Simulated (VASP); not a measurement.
# TeWS4 (F-43m) in VASP: single point with PBE

Aim: the single point of TeWS4 with PBE.

All numbers are computed with VASP 6.6.1; they aren't measurements. Logs are shortened: lines on timing, memory, paths and dates and some standing lists are left out, and cuts for length are marked.

## Step 1: The cell of the first run

It takes space group F-43m (No. 216, cubic). The conventional cell has a = 8.143 Å, b = 8.143 Å, c = 8.143 Å, α = 90.00°, β = 90.00°, γ = 90.00°. Within 4.4 Å of Te (site symmetry -43m) lie 12 S at 3.38 Å and 4 W at 3.53 Å. W (site symmetry -43m) has 12 S at 3.38 Å and 4 Te at 3.53 Å within 4.4 Å. S (site symmetry 3m) has 6 S at 2.87 to 2.89 Å and 3 W at 3.38 Å and 3 Te at 3.38 Å within 3.8 Å.

The cell was generated, and may not be a known phase.

## Step 2: Single point, PBE

The input, INCAR:

```
PREC     = Accurate       # precision mode
ENCUT    = 500            # plane-wave cutoff, eV
EDIFF    = 1E-6           # SCF threshold, eV
ISMEAR   = 0              # smearing method
SIGMA    = 0.1            # smearing width, eV
LREAL    = False          # projectors in reciprocal space
LASPH    = True           # aspherical terms in the spheres
NELM     = 120            # most SCF steps
ALGO     = Normal         # electronic algorithm
ISIF     = 2              # what is computed and relaxed
LWAVE    = False          # write WAVECAR
LCHARG   = False          # write CHGCAR
GGA      = PE             # functional
NBANDS   = 31             # bands
GGA_COMPAT= False
```

The input, KPOINTS:

```
regular mesh
0
Gamma
  4 4 4
```

The input, POSCAR:

```
TeWS4
1.0
    0.0000000000      4.0717134800      4.0717134800
    4.0717134800      0.0000000000      4.0717134800
    4.0717134800      4.0717134800      0.0000000000
Te W S
1 1 4
Direct
    0.2500000000      0.2500000000      0.2500000000
    0.0000000000      0.0000000000      0.0000000000
    0.6253080000      0.6253080000      0.1240760000
    0.6253080000      0.6253080000      0.6253080000
    0.1240760000      0.6253080000      0.6253080000
    0.6253080000      0.1240760000      0.6253080000
```

Potentials or basis: VASP PAW PBE potentials, release 64 (Te, W_sv, S).

On the command line:

```sh
$ cat potpaw_PBE.64/Te/POTCAR potpaw_PBE.64/W_sv/POTCAR potpaw_PBE.64/S/POTCAR > POTCAR
$ mpirun -np 1 vasp_std > vasp.out
```

OUTCAR:

```text
PREC = Accurate
   ENCUT = 500
   EDIFF = 1E-6
   ISMEAR = 0
   LREAL = False
   LASPH = True
   NELM = 120
   ISIF = 2
   GGA = PE

 ion  position               nearest neighbor table
   1  0.250  0.250  0.250-   2 3.53   2 3.53   2 3.53   2 3.53
   2  0.000  0.000  0.000-   1 3.53   1 3.53   1 3.53   1 3.53
   3  0.625  0.625  0.124-
   4  0.625  0.625  0.625-
   5  0.124  0.625  0.625-
   6  0.625  0.124  0.625-

  LATTYP: Found a face centered cubic cell.
 ALAT       =     8.1434269600

  Lattice vectors:

 A1 = (   0.0000000000,   4.0717134800,   4.0717134800)
 A2 = (   4.0717134800,   0.0000000000,   4.0717134800)
 A3 = (   4.0717134800,   4.0717134800,   0.0000000000)

Analysis of symmetry for initial positions (statically):
=====================================================================
 Subroutine PRICEL returns:
 Original cell was already a primitive cell.

 Routine SETGRP: Setting up the symmetry group for a
 face centered cubic supercell.

 Subroutine GETGRP returns: Found 24 space group operations
 (whereof 24 operations were pure point group operations)
 out of a pool of 48 trial point group operations.

The static configuration has the point symmetry T_d .

Analysis of symmetry for dynamics (positions and initial velocities):
=====================================================================
 Subroutine PRICEL returns:
 Original cell was already a primitive cell.

 Routine SETGRP: Setting up the symmetry group for a
 face centered cubic supercell.

 Subroutine GETGRP returns: Found 24 space group operations
 (whereof 24 operations were pure point group operations)
 out of a pool of 48 trial point group operations.

The dynamic configuration has the point symmetry T_d .

 Subroutine INISYM returns: Found 24 space group operations
 (whereof 24 operations are pure point group operations),
 and found     1 'primitive' translations

----------------------------------------------------------------------------------------

                                     Primitive cell

  volume of cell :     135.0087

  direct lattice vectors                    reciprocal lattice vectors
     0.000000000  4.071713480  4.071713480    -0.122798424  0.122798424  0.122798424
     4.071713480  0.000000000  4.071713480     0.122798424 -0.122798424  0.122798424
     4.071713480  4.071713480  0.000000000     0.122798424  0.122798424 -0.122798424

  length of vectors
     5.758272426  5.758272426  5.758272426     0.212693110  0.212693110  0.212693110

  position of ions in fractional coordinates (direct lattice)
     0.250000000  0.250000000  0.250000000
     0.000000000  0.000000000  0.000000000
     0.625308000  0.625308000  0.124076000
     0.625308000  0.625308000  0.625308000
     0.124076000  0.625308000  0.625308000
     0.625308000  0.124076000  0.625308000

  ion indices of the primitive-cell ions
   primitive index   ion index
                 1           1
                 2           2
                 3           3
                 4           4
                 5           5
                 6           6

----------------------------------------------------------------------------------------

 KPOINTS: regular mesh

Automatic generation of k-mesh.
 Grid dimensions read from file:
 generate k-points for:    4    4    4

 Generating k-lattice:

  Cartesian coordinates                     Fractional coordinates (reciprocal lattice)
    -0.030699606  0.030699606  0.030699606     0.250000000  0.000000000  0.000000000
     0.030699606 -0.030699606  0.030699606     0.000000000  0.250000000  0.000000000
     0.030699606  0.030699606 -0.030699606     0.000000000  0.000000000  0.250000000

  Length of vectors
     0.053173278  0.053173278  0.053173278

  Shift w.r.t. Gamma in fractional coordinates (k-lattice)
     0.000000000  0.000000000  0.000000000

 Subroutine IBZKPT returns following result:
 ===========================================

 Found      8 irreducible k-points:

 Following reciprocal coordinates:
            Coordinates               Weight
  0.000000  0.000000  0.000000      1.000000
  0.250000  0.000000  0.000000      8.000000
  0.500000  0.000000  0.000000      4.000000
  0.250000  0.250000  0.000000      6.000000
  0.500000  0.250000  0.000000     24.000000
 -0.250000  0.250000  0.000000     12.000000
  0.500000  0.500000  0.000000      3.000000
 -0.250000  0.500000  0.250000      6.000000
   k-points           NKPTS =      8   k-points in BZ     NKDIM =      8   number of bands    NBANDS=     31
   number of dos      NEDOS =    301   number of ions     NIONS =      6
   total plane-waves  NPLWV =  74088
   dimension x,y,z NGX =    42 NGY =   42 NGZ =   42
   dimension x,y,z NGXF=    84 NGYF=   84 NGZF=   84
   ions per type =               1   1   4
   NGX,Y,Z   is equivalent  to a cutoff of  12.13, 12.13, 12.13 a.u.
   NGXF,Y,Z  is equivalent  to a cutoff of  24.25, 24.25, 24.25 a.u.
 SYSTEM =  unknown system
   PREC   = accura    normal or accurate (medium, high low for compatibility)
   ISTART =      0    job   : 0-new  1-cont  2-samecut
   ICHARG =      2    charge: 1-file 2-atom 10-const
   ISPIN  =      1    spin polarized calculation?
   LNONCOLLINEAR =      F non collinear calculations
   LSORBIT =      F    spin-orbit coupling
   LASPH  =      T    aspherical Exc in radial PAW
   ENCUT  =  500.0 eV  36.75 Ry    6.06 a.u.  10.50 10.50 10.50*2*pi/ulx,y,z
   NELM   =    120;   NELMIN=  2; NELMDL= -5     # of ELM steps
   EDIFF  = 0.1E-05   stopping-criterion for ELM
   LREAL  =      F    real-space projection
   EDIFFG = 0.1E-04   stopping-criterion for IOM
   NSW    =      0    number of steps for IOM
   IBRION =     -1    ionic relax: 0-MD 1-quasi-New 2-CG
   NFREE  =      0    steps in history (QN), initial steepest desc. (CG)
   ISIF   =      2    stress and relaxation
   ISYM   =      2    0-nonsym 1-usesym 2-fastsym
   POTIM  = 0.5000    time-step for ionic-motion
   TEBEG  =    0.0;   TEEND  =   0.0 temperature during run
   PSTRESS=    0.0 pullay stress
   NELECT =      44.0000    total number of electrons
   NUPDOWN=      -1.0000    fix difference up-down
   EMIN   =  10.00;   EMAX   =-10.00  energy-range for DOS
   EFERMI =   0.00;   METHOD = LEGACY
   ISMEAR =     0;   SIGMA  =   0.10  broadening in eV -4-tet -1-fermi 0-gaus
   EFERMI_NEDOS =   21; number of points for ismear=-14 and -15
   IALGO  =     38    algorithm
   IMIX   =      4    mixing-type and parameters
     AMIX     =   0.40;   BMIX     =  1.00
     AMIX_MAG =   1.60;   BMIX_MAG =  1.00
  volume/ion in A,a.u.               =      22.50       151.85
  Fermi-wavevector in a.u.,A,eV,Ry     =   1.126605  2.128976 17.269056  1.269240
  Thomas-Fermi vector in A             =   2.263288
   LORBIT       =      0    0 simple, 1 ext, 2 COOP (PROOUT), +10 PAW based schemes
   GGA     = PE    functional components
   LHFCALC =     F    Hartree Fock is set to
   AEXX    =    0.0000 exact exchange contribution
   IVDW    =     0    specifies the selected vdW correction
   LEPSILON=     F    determine dielectric tensor
   LRPA    =     F    only Hartree local field effects (RPA)
 non-spin polarized calculation
 Gauss-broadening in eV      SIGMA  =   0.10
  energy-cutoff  :      500.00
  volume of cell :      135.01
 maximum number of plane-waves:      3479
 NGX is ok and might be reduce to    42

 number of electron      44.0000009 magnetization

 Free energy of the ion-electron system (eV)
  ---------------------------------------------------
  ext. energy  EPLUGINS =         0.00000000
  ---------------------------------------------------
  free energy    TOTEN  =       -22.36827318 eV

  energy without entropy =      -22.31886076  energy(sigma->0) =      -22.34356697

 E-fermi :   5.6269     XC(G=0): -10.2334

 val. band max:        5.6182742571   @ k =   0.5000   0.2500   0.0000
 cond. band min:       5.6504269916   @ k =   0.5000   0.5000   0.0000
 fundamental gap:      0.0321527344
 Fermi energy:         5.6268889041

 k-point     1 :       0.0000    0.0000    0.0000
  band No.  band energies     occupation
      1     -69.6312      2.00000
      2     -33.6872      2.00000
      3     -33.6872      2.00000
      4     -33.6872      2.00000
      5      -9.0241      2.00000
      6      -5.8731      2.00000
[... 23 lines left out ...]
     30       7.2466      0.00000
     31      11.8899      0.00000

 k-point     2 :       0.2500    0.0000    0.0000
  band No.  band energies     occupation
      1     -69.6311      2.00000
      2     -33.6873      2.00000
      3     -33.6872      2.00000
      4     -33.6872      2.00000
      5      -8.7592      2.00000
      6      -6.4753      2.00000
[... 23 lines left out ...]
     30       7.4731      0.00000
     31      10.3983      0.00000

 k-point     3 :       0.5000    0.0000    0.0000
  band No.  band energies     occupation
      1     -69.6311      2.00000
      2     -33.6874      2.00000
      3     -33.6873      2.00000
      4     -33.6873      2.00000
      5      -8.3115      2.00000
      6      -7.2123      2.00000
[... 23 lines left out ...]
     30       7.5083      0.00000
     31      11.4985      0.00000

 k-point     4 :       0.2500    0.2500    0.0000
  band No.  band energies     occupation
      1     -69.6312      2.00000
      2     -33.6873      2.00000
      3     -33.6873      2.00000
      4     -33.6873      2.00000
      5      -8.6644      2.00000
      6      -6.5531      2.00000
[... 23 lines left out ...]
     30       7.4922      0.00000
     31      10.9340      0.00000

 k-point     5 :       0.5000    0.2500    0.0000
  band No.  band energies     occupation
      1     -69.6311      2.00000
      2     -33.6873      2.00000
      3     -33.6873      2.00000
      4     -33.6873      2.00000
      5      -8.1666      2.00000
      6      -7.2329      2.00000
[... 23 lines left out ...]
     30       7.3275      0.00000
     31      11.2652      0.00000

 k-point     6 :      -0.2500    0.2500    0.0000
  band No.  band energies     occupation
      1     -69.6311      2.00000
      2     -33.6873      2.00000
      3     -33.6873      2.00000
      4     -33.6873      2.00000
      5      -8.3681      2.00000
      6      -6.9845      2.00000
[... 23 lines left out ...]
     30       7.3496      0.00000
     31      11.0027      0.00000

 k-point     7 :       0.5000    0.5000    0.0000
  band No.  band energies     occupation
      1     -69.6311      2.00000
      2     -33.6873      2.00000
      3     -33.6873      2.00000
      4     -33.6873      2.00000
      5      -7.7448      2.00000
      6      -7.6891      2.00000
[... 23 lines left out ...]
     30       7.3995      0.00000
     31      10.7635      0.00000

 k-point     8 :      -0.2500    0.5000    0.2500
  band No.  band energies     occupation
      1     -69.6311      2.00000
      2     -33.6873      2.00000
      3     -33.6873      2.00000
      4     -33.6873      2.00000
      5      -7.7047      2.00000
      6      -7.6763      2.00000
[... 23 lines left out ...]
     30       7.1529      0.00000
     31      10.5235      0.00000

------------------------ aborting loop because EDIFF is reached ----------------------------------------

  FORCE on cell =-STRESS in cart. coord.  units (eV):
  Direction    XX          YY          ZZ          XY          YZ          ZX
  --------------------------------------------------------------------------------------
  -------------------------------------------------------------------------------------
  Total      -11.7780216    -11.7780216    -11.7780216      0.0000000     -0.0000000     -0.0000000
  in kB     -139.7723618   -139.7723618   -139.7723618      0.0000000     -0.0000000     -0.0000000
  external PRESSURE =    -139.7723618 kB  Pullay stress =       0.0000000 kB

 VOLUME and BASIS-vectors are now :
 -----------------------------------------------------------------------------
  energy-cutoff  :      500.00
  volume of cell :      135.01
      direct lattice vectors                 reciprocal lattice vectors
     0.000000000  4.071713480  4.071713480    -0.122798424  0.122798424  0.122798424
     4.071713480  0.000000000  4.071713480     0.122798424 -0.122798424  0.122798424
     4.071713480  4.071713480  0.000000000     0.122798424  0.122798424 -0.122798424

 POSITION                                       TOTAL-FORCE (eV/Angst)
 -----------------------------------------------------------------------------------
      2.03586      2.03586      2.03586        -0.000000     -0.000000     -0.000000
      0.00000      0.00000      0.00000        -0.000000     -0.000000     -0.000000
      3.05128      3.05128      5.09215        -0.159477     -0.159477      0.159477
      5.09215      5.09215      5.09215         0.159477      0.159477      0.159477
      5.09215      3.05128      3.05128         0.159477     -0.159477     -0.159477
      3.05128      5.09215      3.05128        -0.159477      0.159477     -0.159477
 -----------------------------------------------------------------------------------
    total drift:                                0.000000      0.000000     -0.000000

  FREE ENERGIE OF THE ION-ELECTRON SYSTEM (eV)
  ---------------------------------------------------
  free  energy   TOTEN  =       -22.3682731845 eV

  energy  without entropy=      -22.3188607556  energy(sigma->0) =      -22.34356697
```

Run time: 57 s. Hardware: 1 thread of Intel Xeon (Emerald Rapids), shared host; peak memory 0.26 GiB.

Results:

```yaml
Free_energy: -22.3683 eV
Pressure: -14.0 GPa
Largest_force: 0.276 eV/Å
Band_gap_on_the_k_mesh: zero (bands 22 and 23 overlap by 0.48 eV)
```

Forces on the atoms (eV/Å):
```
Te   0.000  0.000  0.000
W    0.000  0.000  0.000
S   -0.159 -0.159  0.159
S    0.159  0.159  0.159
S    0.159 -0.159 -0.159
S   -0.159  0.159 -0.159
```

Levels at points of the mesh, in eV from the Fermi level:
```
           k point  band 18  band 19  band 20  band 21  band 22  band 23  band 24  band 25  band 26  band 27
(0.00, 0.00, 0.00)    -1.60    -0.26     0.45     0.45     0.45     0.59     0.59     0.59     0.62     0.62
(0.50, 0.00, 0.00)    -2.06    -1.08    -0.38    -0.38    -0.21     0.32     0.32     0.63     0.79     0.79
(0.50, 0.50, 0.00)    -2.01    -1.89    -0.96    -0.93    -0.93     0.02     0.55     0.85     1.06     1.06
```

Caveat: the cell stands under tension; spin-orbit coupling is left out, which moves the levels of the heavy elements.

The gap in the log of VASP goes by the Fermi energy; the results here count the filled bands.